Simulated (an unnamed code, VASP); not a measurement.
# GaAs in VASP and in the unnamed code

```
Ga As
1.0
     0.08481    2.86925    2.86925
     2.86925    0.08481    2.86925
     2.86925    2.86925    0.08481
Ga As
1 1
Cartesian
  0.0000 0.0000 0.0000
  4.3675 4.3675 4.3675
```

Change from the starting cell: equal xy, yz and zx shear strains of +3 %, crystal datasets.

Alike in both runs: task electric field gradients; functional PBE; k mesh 11 × 11 × 11; occupations fermi-dirac, width 0.05 eV; no spin polarisation.

|  | VASP | unnamed code |
| --- | --- | --- |
| version | VASP 6.6.1 | unnamed code |
| potentials or method | VASP PAW PBE potentials, release 64 (Ga_d, As), cutoff 400 eV | all-electron PAW with datasets made for the crystal, scalar-relativistic |

```tsv
	VASP	unnamed code	unnamed code less VASP
rms of the force components (eV/Å)	0.201	0.198	-0.0029
size of Vzz on the site where it differs most (V/Å²)	25.3	24.7	-0.57
```

Atom by atom the forces differ by 0.003 eV/Å (rms over components). The unnamed code ran all-electron here, and VASP with PAW potentials.

How long it took:

|  | VASP | unnamed code |
| --- | --- | --- |
| wall time | not given | 14 s |
| run on | 1 core | 1 thread |
| processor | Intel Xeon Platinum 8559C (Emerald Rapids) | Intel Xeon 6975P-C (Granite Rapids) |
| launch command | `mpirun -np 1 vasp_std > vasp.out` | `dft run input.yaml --threads 1 --pin off --max-ram 3072MiB --backend cpu --events-out ev --progress --plain --runs-dir out` |

Each run was timed once on a host shared with other jobs, which can slow it. A time includes anything else that the run computed. The unnamed code was a development build.
